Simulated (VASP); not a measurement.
Write the native input for VASP 6.6.1 that does the following.

```
Task                   : single point
Functional             : PBE
Potentials or basis    : VASP PAW PBE potentials, release 64 (Mo_sv, Se)
Cutoff                 : 520 eV
k mesh                 : 12 × 12 × 6
Occupations            : gaussian, width 0.05 eV
Spin                   : collinear spin
Starting moments       : [2.12, -2.12, 0.0, 0.0] μB
Dipole correction      : no
Further INCAR settings : ALGO = Normal; EDIFF = 1e-07; NBANDS = 32
```

The structure of MoSe lies in POSCAR:

```
MoSe
1.0
    0.0000000000      2.6455640127      2.6455640128
    5.2680946059      2.6455640127      2.6455640128
    5.2680946059      5.2911280255      0.0000000001
Mo Se
2 2
Direct
    0.5000000000      0.5000000000      0.0000000000
    0.5000000000      0.5000000000      0.5000000000
    0.0000000000      0.0000000000      0.0000000000
    0.0000000000      0.0000000000      0.5000000000
```

These files were run (other wordings do the same):

INCAR

```
SYSTEM = MoSe
PREC = Accurate
ENCUT = 520
EDIFF = 1E-7
ISMEAR = 0
SIGMA = 0.05
LREAL = .False.
LASPH = .True.
NELM = 150
ALGO = Normal
ISIF = 2
LWAVE = .False.
LCHARG = .False.
ISPIN = 2
MAGMOM = 2.12 -2.12 0 0
LORBIT = 11
LMAXMIX = 4
GGA = PE
NBANDS = 32
```

KPOINTS

```
Automatic mesh
0
Gamma
  12 12 6
  0 0 0
```

Potentials or basis: VASP PAW PBE potentials, release 64 (Mo_sv, Se).

The run is started by

```console
$ cat potpaw_PBE.64/Mo_sv/POTCAR potpaw_PBE.64/Se/POTCAR > POTCAR
$ mpirun -np 1 vasp_std > vasp.out
```

Results of the run:

```
Pressure                                              : 3.7 GPa
Band gap on the k mesh                                : zero (filled and empty bands overlap)
Net moment                                            : 0.00 μB per cell
Site moments                                          : Mo +2.09, -2.09; Se -0.01, +0.01 μB
Valence electrons inside the program's atomic spheres : Mo 12.32; Se 3.94
```

Caveat: the cell stands under pressure.

Wall time 8.7 min on 1 thread of Intel(R) Xeon(R) Platinum 8488C (Sapphire Rapids) (shared host), peak memory 0.53 GiB.
